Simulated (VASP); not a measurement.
# C (P-1) in VASP: notebook

C is run at these levels: LDA; tasks: single point.

Program: VASP 6.6.1. These are calculated values, not measurements. Logs are shortened: lines on timing, memory, paths and dates and some standing lists are left out, and cuts for length are marked.

### 1 The cell of the first run

The typed cell holds 4 atoms: a = 2.474 Å, b = 2.439 Å, c = 7.174 Å, α = 91.31°, β = 89.65°, γ = 120.00°.

### 2 Single point, LDA

File INCAR:

```
PREC = Accurate
ENCUT = 520
EDIFF = 1E-6
ISMEAR = 1
SIGMA = 0.0647
LREAL = F
LASPH = T
NELM = 80
ALGO = Normal
ISIF = 2
LWAVE = F
LCHARG = F
GGA = CA
NBANDS = 16
```

File KPOINTS:

```
regular mesh
0
Gamma
  16 16 5
```

File POSCAR:

```
C
1.0
    1.2457755000     -2.1372937500      0.0074917500
    1.2103245000      2.1168262500     -0.0279592500
   -0.0597772500     -0.0597772500      7.1732700000
C
4
Direct
    0.0833800000      0.9166200000      0.7531400000
    0.5833800000      0.4166200000      0.2468600000
    0.9166200000      0.0833800000      0.2468600000
    0.4166200000      0.5833800000      0.7531400000
```

Potentials or basis: VASP PAW LDA potentials, release 64 (C).

Run with:

```console
> cat potpaw_LDA.64/C/POTCAR > POTCAR
> mpirun -np 1 vasp_std > vasp.out
```

OUTCAR:

```text
PREC = Accurate
   ENCUT = 520
   EDIFF = 1E-6
   ISMEAR = 1
   LREAL = F
   LASPH = T
   NELM = 80
   ISIF = 2
   GGA = CA

 ion  position               nearest neighbor table
   1  0.083  0.917  0.753-   4 1.41   4 1.42   4 1.43
   2  0.583  0.417  0.247-   3 1.41   3 1.42   3 1.43
   3  0.917  0.083  0.247-   2 1.41   2 1.42   2 1.43
   4  0.417  0.583  0.753-   1 1.41   1 1.42   1 1.43

  LATTYP: Found a triclinic cell.
 ALAT       =     2.4562705566
 B/A-ratio  =     1.7444557164
 C/A-ratio  =     2.9205936240
 COS(alpha) =     0.0060309096
 COS(beta)  =     0.0165949174
 COS(gamma) =     0.8681055685

  Lattice vectors:

 A1 = (   2.4561000000,  -0.0204675000,  -0.0204675000)
 A2 = (   3.7018755000,  -2.1577612500,  -0.0129757500)
 A3 = (   0.0597772500,   0.0597772500,  -7.1732700000)

Analysis of symmetry for initial positions (statically):
=====================================================================
 Subroutine PRICEL returns:
 Original cell was already a primitive cell.

 Routine SETGRP: Setting up the symmetry group for a
 triclinic supercell.

 Subroutine GETGRP returns: Found  2 space group operations
 (whereof  2 operations were pure point group operations)
 out of a pool of  2 trial point group operations.

The static configuration has the point symmetry S_2 .

Analysis of symmetry for dynamics (positions and initial velocities):
=====================================================================
 Subroutine PRICEL returns:
 Original cell was already a primitive cell.

 Routine SETGRP: Setting up the symmetry group for a
 triclinic supercell.

 Subroutine GETGRP returns: Found  2 space group operations
 (whereof  2 operations were pure point group operations)
 out of a pool of  2 trial point group operations.

The dynamic configuration has the point symmetry S_2 .

 Subroutine INISYM returns: Found  2 space group operations
 (whereof  2 operations are pure point group operations),
 and found     1 'primitive' translations

----------------------------------------------------------------------------------------

                                     Primitive cell

  volume of cell :      37.4673

  direct lattice vectors                    reciprocal lattice vectors
     1.245775500 -2.137293750  0.007491750     0.405230954 -0.231677265  0.001446281
     1.210324500  2.116826250 -0.027959250     0.409182201  0.238521073  0.005397527
    -0.059777250 -0.059777250  7.173270000     0.001171647  0.001171647  0.139425963

  length of vectors
     2.473870913  2.438569353  7.173768126     0.466785361  0.473657586  0.139435808

  position of ions in fractional coordinates (direct lattice)
     0.083380000  0.916620000  0.753140000
     0.583380000  0.416620000  0.246860000
     0.916620000  0.083380000  0.246860000
     0.416620000  0.583380000  0.753140000

  ion indices of the primitive-cell ions
   primitive index   ion index
                 1           1
                 2           2
                 3           3
                 4           4

----------------------------------------------------------------------------------------

 KPOINTS: regular mesh

Automatic generation of k-mesh.
 Grid dimensions read from file:
 generate k-points for:   16   16    5

 Generating k-lattice:

  Cartesian coordinates                     Fractional coordinates (reciprocal lattice)
     0.025326935 -0.014479829  0.000090393     0.062500000  0.000000000 -0.000000000
     0.025573888  0.014907567  0.000337345    -0.000000000  0.062500000  0.000000000
     0.000234329  0.000234329  0.027885193     0.000000000  0.000000000  0.200000000

  Length of vectors
     0.029174085  0.029603599  0.027887162

  Shift w.r.t. Gamma in fractional coordinates (k-lattice)
     0.000000000  0.000000000  0.000000000

 Subroutine IBZKPT returns following result:
 ===========================================

 Found    642 irreducible k-points:

 Following reciprocal coordinates:
            Coordinates               Weight
  0.000000  0.000000  0.000000      1.000000
  0.062500 -0.000000  0.000000      2.000000
  0.125000 -0.000000  0.000000      2.000000
  0.187500 -0.000000  0.000000      2.000000
  0.250000 -0.000000  0.000000      2.000000
  0.312500 -0.000000  0.000000      2.000000
[... 16 lines left out ...]
 -0.187500  0.062500 -0.000000      2.000000
 -0.125000  0.062500 -0.000000      2.000000
 [... further k-points ...]
   k-points           NKPTS =    642   k-points in BZ     NKDIM =    642   number of bands    NBANDS=     16
   number of dos      NEDOS =    301   number of ions     NIONS =      4
   total plane-waves  NPLWV =  17496
   dimension x,y,z NGX =    18 NGY =   18 NGZ =   54
   dimension x,y,z NGXF=    36 NGYF=   36 NGZF=  108
   ions per type =               4
   NGX,Y,Z   is equivalent  to a cutoff of  12.10, 12.27, 12.51 a.u.
   NGXF,Y,Z  is equivalent  to a cutoff of  24.19, 24.54, 25.03 a.u.
 SYSTEM =  unknown system
   PREC   = accura    normal or accurate (medium, high low for compatibility)
   ISTART =      0    job   : 0-new  1-cont  2-samecut
   ICHARG =      2    charge: 1-file 2-atom 10-const
   ISPIN  =      1    spin polarized calculation?
   LNONCOLLINEAR =      F non collinear calculations
   LSORBIT =      F    spin-orbit coupling
   LASPH  =      T    aspherical Exc in radial PAW
   ENCUT  =  520.0 eV  38.22 Ry    6.18 a.u.   4.60  4.53 13.34*2*pi/ulx,y,z
   NELM   =     80;   NELMIN=  2; NELMDL= -5     # of ELM steps
   EDIFF  = 0.1E-05   stopping-criterion for ELM
   LREAL  =      F    real-space projection
   EDIFFG = 0.1E-04   stopping-criterion for IOM
   NSW    =      0    number of steps for IOM
   IBRION =     -1    ionic relax: 0-MD 1-quasi-New 2-CG
   NFREE  =      0    steps in history (QN), initial steepest desc. (CG)
   ISIF   =      2    stress and relaxation
   ISYM   =      2    0-nonsym 1-usesym 2-fastsym
   POTIM  = 0.5000    time-step for ionic-motion
   TEBEG  =    0.0;   TEEND  =   0.0 temperature during run
   PSTRESS=    0.0 pullay stress
   NELECT =      16.0000    total number of electrons
   NUPDOWN=      -1.0000    fix difference up-down
   EMIN   =  10.00;   EMAX   =-10.00  energy-range for DOS
   EFERMI =   0.00;   METHOD = LEGACY
   ISMEAR =     1;   SIGMA  =   0.06  broadening in eV -4-tet -1-fermi 0-gaus
   EFERMI_NEDOS =   21; number of points for ismear=-14 and -15
   IALGO  =     38    algorithm
   IMIX   =      4    mixing-type and parameters
     AMIX     =   0.40;   BMIX     =  1.00
     AMIX_MAG =   1.60;   BMIX_MAG =  1.00
  volume/ion in A,a.u.               =       9.37        63.21
  Fermi-wavevector in a.u.,A,eV,Ry     =   1.232814  2.329680 20.678542  1.519830
  Thomas-Fermi vector in A             =   2.367569
   LORBIT       =      0    0 simple, 1 ext, 2 COOP (PROOUT), +10 PAW based schemes
   GGA     = CA    functional components
   LHFCALC =     F    Hartree Fock is set to
   AEXX    =    0.0000 exact exchange contribution
   IVDW    =     0    specifies the selected vdW correction
   LEPSILON=     F    determine dielectric tensor
   LRPA    =     F    only Hartree local field effects (RPA)
 non-spin polarized calculation
 Methfessel and Paxton  Order N= 1 SIGMA  =   0.06
  energy-cutoff  :      520.00
  volume of cell :       37.47
 maximum number of plane-waves:      1031
   NGX =  9   NGY =  9   NGZ = 27

 number of electron      15.9999996 magnetization

 Free energy of the ion-electron system (eV)
  ---------------------------------------------------
  ext. energy  EPLUGINS =         0.00000000
  ---------------------------------------------------
  free energy    TOTEN  =       -40.41606014 eV

  energy without entropy =      -40.41607445  energy(sigma->0) =      -40.41606491

 E-fermi :   3.9004     XC(G=0): -10.3398

 val. band max:        3.8538513513   @ k =   0.3125   0.3750   0.0000
 cond. band min:       4.2559605579   @ k =   0.3125   0.3125   0.0000
 fundamental gap:      0.4021092066
 Fermi energy:         3.9003779806

 k-point     1 :       0.0000    0.0000    0.0000
  band No.  band energies     occupation
      1     -15.4253      2.00000
      2     -15.2356      2.00000
      3      -4.3636      2.00000
      4      -2.9033      2.00000
      5       0.9932      2.00000
      6       0.9992      2.00000
[... 8 lines left out ...]
     15      15.4901      0.00000
     16      15.5705      0.00000

 k-point     2 :       0.0625   -0.0000    0.0000
  band No.  band energies     occupation
      1     -15.3337      2.00000
      2     -15.1451      2.00000
      3      -4.2512      2.00000
      4      -2.7969      2.00000
      5       0.6162      2.00000
      6       0.6319      2.00000
[... 8 lines left out ...]
     15      15.1492      0.00000
     16      15.2635      0.00000

 k-point     3 :       0.1250   -0.0000    0.0000
  band No.  band energies     occupation
      1     -15.0593      2.00000
      2     -14.8744      2.00000
      3      -3.9156      2.00000
      4      -2.4794      2.00000
      5      -0.4007      2.00000
      6      -0.3725      2.00000
[... 8 lines left out ...]
     15      14.1906      0.00000
     16      14.4105      0.00000

 k-point     4 :       0.1875   -0.0000    0.0000
  band No.  band energies     occupation
      1     -14.6038      2.00000
      2     -14.4248      2.00000
      3      -3.3610      2.00000
      4      -1.9573      2.00000
      5      -1.8127      2.00000
      6      -1.7697      2.00000
[... 8 lines left out ...]
     15      15.6081      0.00000
     16      15.6139      0.00000

 k-point     5 :       0.2500   -0.0000    0.0000
  band No.  band energies     occupation
      1     -13.9706      2.00000
      2     -13.7996      2.00000
      3      -3.4121      2.00000
      4      -3.3534      2.00000
      5      -2.5966      2.00000
      6      -1.2445      2.00000
[... 8 lines left out ...]
     15      17.5187      0.00000
     16      17.5237      0.00000

 k-point     6 :       0.3125   -0.0000    0.0000
  band No.  band energies     occupation
      1     -13.1649      2.00000
      2     -13.0041      2.00000
      3      -5.0622      2.00000
      4      -4.9875      2.00000
      5      -1.6406      2.00000
      6      -1.4389      2.00000
[... 8 lines left out ...]
     15      18.9402      0.00000
     16      19.5801      0.00000
[... 267 lines left out ...]
 k-point    21 :      -0.3125    0.0625   -0.0000
  band No.  band energies     occupation
      1     -13.5262      2.00000
      2     -13.3607      2.00000
      3      -4.1996      2.00000
      4      -4.1362      2.00000
      5      -2.0655      2.00000
      6      -1.4953      2.00000
[... 8 lines left out ...]
     15      17.7826      0.00000
     16      18.1066      0.00000

 k-point    22 :      -0.2500    0.0625   -0.0000
  band No.  band energies     occupation
      1     -14.2443      2.00000
      2     -14.0697      2.00000
      3      -2.9259      2.00000
      4      -2.5964      2.00000
      5      -2.5509      2.00000
      6      -1.5483      2.00000
[... 8 lines left out ...]
     15      16.2366      0.00000
     16      16.3399      0.00000

 k-point    23 :      -0.1875    0.0625   -0.0000
  band No.  band energies     occupation
      1     -14.7872      2.00000
      2     -14.6057      2.00000
      3      -3.5841      2.00000
      4      -2.1657      2.00000
      5      -1.1324      2.00000
      6      -1.1066      2.00000
[... 8 lines left out ...]
     15      14.7678      0.00000
     16      14.8246      0.00000

 k-point    24 :      -0.1250    0.0625   -0.0000
  band No.  band energies     occupation
      1     -15.1507      2.00000
      2     -14.9645      2.00000
      3      -4.0274      2.00000
      4      -2.5844      2.00000
      5       0.0150      2.00000
      6       0.0189      2.00000
[... 8 lines left out ...]
     15      14.5614      0.00000
     16      14.6283      0.00000

 [... further k-points ...]

------------------------ aborting loop because EDIFF is reached ----------------------------------------

  FORCE on cell =-STRESS in cart. coord.  units (eV):
  Direction    XX          YY          ZZ          XY          YZ          ZX
  --------------------------------------------------------------------------------------
  -------------------------------------------------------------------------------------
  Total       -0.9337119     -0.9891146     -0.2691751      1.6696282     -0.0137678      0.0077038
  in kB      -39.9274451    -42.2965782    -11.5104819     71.3967379     -0.5887393      0.3294293
  external PRESSURE =     -31.2448351 kB  Pullay stress =       0.0000000 kB

 VOLUME and BASIS-vectors are now :
 -----------------------------------------------------------------------------
  energy-cutoff  :      520.00
  volume of cell :       37.47
      direct lattice vectors                 reciprocal lattice vectors
     1.245775500 -2.137293750  0.007491750     0.405230954 -0.231677265  0.001446281
     1.210324500  2.116826250 -0.027959250     0.409182201  0.238521073  0.005397527
    -0.059777250 -0.059777250  7.173270000     0.001171647  0.001171647  0.139425963

 POSITION                                       TOTAL-FORCE (eV/Angst)
 -----------------------------------------------------------------------------------
      1.16826      1.71710      5.37747        -0.206683      0.010837     -0.001049
      1.21625     -0.37970      1.76352        -0.205930      0.010738      0.006201
      1.22806     -1.79734      1.77533         0.206683     -0.010837      0.001049
      1.18007      0.29945      5.38929         0.205930     -0.010738     -0.006201
 -----------------------------------------------------------------------------------
    total drift:                                0.000000      0.000000     -0.000000

  FREE ENERGIE OF THE ION-ELECTRON SYSTEM (eV)
  ---------------------------------------------------
  free  energy   TOTEN  =       -40.4160601390 eV

  energy  without entropy=      -40.4160744497  energy(sigma->0) =      -40.41606491
```

It took 2.8 min on 1 thread of Intel Xeon 8481C, shared host; peak memory 0.35 GiB.

What came out:

```
Free energy   : -40.4161 eV
Pressure      : -3.1 GPa
Largest force : 0.207 eV/Å
```

Forces on the atoms (eV/Å):
```
C   -0.207  0.011 -0.001
C   -0.206  0.011  0.006
C    0.207 -0.011  0.001
C    0.206 -0.011 -0.006
```

Caveat: the cell stands under tension.

### 3 Single point, LDA

File INCAR:

```
SYSTEM = C
  PREC = Accurate
  ENCUT = 520
  EDIFF = 1E-6
  ISMEAR = 1
  SIGMA = 0.0644
  LREAL = .FALSE.
  LASPH = .TRUE.
  NELM = 80
  ALGO = Normal
  ISIF = 2
  LWAVE = .FALSE.
  LCHARG = .TRUE.
  LELF = .TRUE.
  LVHAR = .TRUE.
  NBANDS = 16
```

File KPOINTS:

```
Automatic mesh
0
G
  16 16 5
  0 0 0
```

File POSCAR:

```
C
1.0
    1.2103245000     -2.1168262500     -0.0074917500
    1.2457755000      2.1372937500      0.0279592500
    0.0597772500      0.0597772500      7.1732700000
C
4
Direct
    0.0833800000      0.9166200000      0.7531400000
    0.5833800000      0.4166200000      0.2468600000
    0.9166200000      0.0833800000      0.2468600000
    0.4166200000      0.5833800000      0.7531400000
```

Potentials or basis: VASP PAW LDA potentials, release 64 (C).

Run with:

```console
> cat potpaw_LDA.64/C/POTCAR > POTCAR
> mpirun -np 1 vasp_std > vasp.out
```

Run time: 3 min. Hardware: 1 thread of Intel Xeon 8481C, shared host; peak memory 0.35 GiB.

It converged, with:

```yaml
Free_energy: -40.4158 eV
Pressure: -3.1 GPa
Largest_force: 0.209 eV/Å
```

Forces on the atoms (eV/Å):
```
C    0.209  0.011 -0.003
C    0.208  0.011  0.005
C   -0.209 -0.011  0.003
C   -0.208 -0.011 -0.005
```

Stress tensor (GPa, compression positive):
```
-3.99 -7.20 -0.15
-7.20 -4.23 -0.06
-0.15 -0.06 -1.15
```

Caveat: the cell stands under tension.
